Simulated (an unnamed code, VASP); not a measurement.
# One calculation of Si2W3, two programs

The input INCAR:

```
SYSTEM = Si2W3
  PREC = Accurate
  ENCUT = 520
  EDIFF = 1E-7
  ISMEAR = 0
  SIGMA = 0.15
  LREAL = .FALSE.
  LASPH = .TRUE.
  NELM = 80
  ALGO = Fast
  ISIF = 2
  LWAVE = .FALSE.
  LCHARG = .TRUE.
  GGA = PS
  LELF = .TRUE.
  LVHAR = .TRUE.
  NBANDS = 61
```

File KPOINTS:

```
Automatic mesh
0
G
  6 6 12
  0 0 0
```

Contents of POSCAR:

```
Si2W3
1.0
    6.5824376067      0.0000000000      0.0000000000
    0.0000000000      6.5824376067      0.0000000000
    0.0000000000      0.0000000000      3.2749106405
Si W
4 6
Direct
    0.1273643580      0.6273643580      0.0000000000
    0.8592077368      0.3592077368      0.0000000000
    0.6273643580      0.8592077368      0.0000000000
    0.3592077368      0.1273643580      0.0000000000
    0.5000000000      0.5000000000      0.0000000000
    0.0000000000      0.0000000000      0.0000000000
    0.6598576525      0.1598576525      0.5000000000
    0.3401423475      0.8401423475      0.5000000000
    0.1598576525      0.3401423475      0.5000000000
    0.8401423475      0.6598576525      0.5000000000
```

Input for the unnamed code:

```yaml
crystal:
  lattice:
    - [6.5824376067, 0.0, 0.0]
    - [0.0, 6.5824376067, 0.0]
    - [0.0, 0.0, 3.2749106405]
  atoms:
    - { symbol: Si, position: [0.127364358, 0.627364358, 0.0] }
    - { symbol: Si, position: [0.8592077368, 0.3592077368, 0.0] }
    - { symbol: Si, position: [0.627364358, 0.8592077368, 0.0] }
    - { symbol: Si, position: [0.3592077368, 0.127364358, 0.0] }
    - { symbol: W, position: [0.5, 0.5, 0.0] }
    - { symbol: W, position: [0.0, 0.0, 0.0] }
    - { symbol: W, position: [0.6598576525, 0.1598576525, 0.5] }
    - { symbol: W, position: [0.3401423475, 0.8401423475, 0.5] }
    - { symbol: W, position: [0.1598576525, 0.3401423475, 0.5] }
    - { symbol: W, position: [0.8401423475, 0.6598576525, 0.5] }
basis:
  ecutwfc: 420
kpoints:
  mp_grid: { grid: [6, 6, 12] }
hamiltonian:
  xc: pbesol
scf:
  occupations: { method: gaussian, width: 0.15 }
output:
  forces: true
  stress: true
  eigenvalues: true
```

Change from the starting cell: all Si atoms moved +0.062 Å, as atom 1 towards its neighbour atom 2 (Si) at 2.496 Å.

Alike in both runs: task single point; functional PBEsol; k mesh 6 × 6 × 12; occupations gaussian, width 0.15 eV; no spin polarisation.

|  | VASP | unnamed code |
| --- | --- | --- |
| version | VASP 6.6.1 | unnamed code |
| potentials or method | VASP PAW PBE potentials, release 64 (Si, W_sv) | scalar-relativistic, plane waves, PAW |
| plane-wave cutoff (eV) | 520 | 420 |
| valence electrons in the cell | 100 | 100 |

The unnamed code gave:

```
gap on the k mesh at the Fermi level (eV)                     : none
pressure (GPa)                                                : 0.3
traceless stress, the component that is largest in VASP (GPa) : 0.14
rms of the force components (eV/Å)                            : 0.408
```

**Question.** Which values does VASP return?

**Answer.** gap on the k mesh at the Fermi level (eV): none; pressure (GPa): 0.8; traceless stress, the component that is largest in VASP (GPa): 0.16; rms of the force components (eV/Å): 0.411.

VASP's potentials were made for PBE, not for PBEsol. Atom by atom the forces differ by 0.004 eV/Å (rms over components). A gap of «none» marks a metal or a gap that the smearing closes.

Neither program's run includes spin-orbit coupling.

Time and hardware:

- unnamed code: 12 s of wall time on 2 threads of an AMD EPYC 9R45 (Zen 5), started by `dft run input.yaml --threads 2 --pin off --max-ram 5120MiB --backend cpu --events-out ev --progress --plain --runs-dir out`.

Each run was timed once on a shared host, so it is rough. A time includes anything else that the run computed. The unnamed code was a development build. These times show the scale of the cost.
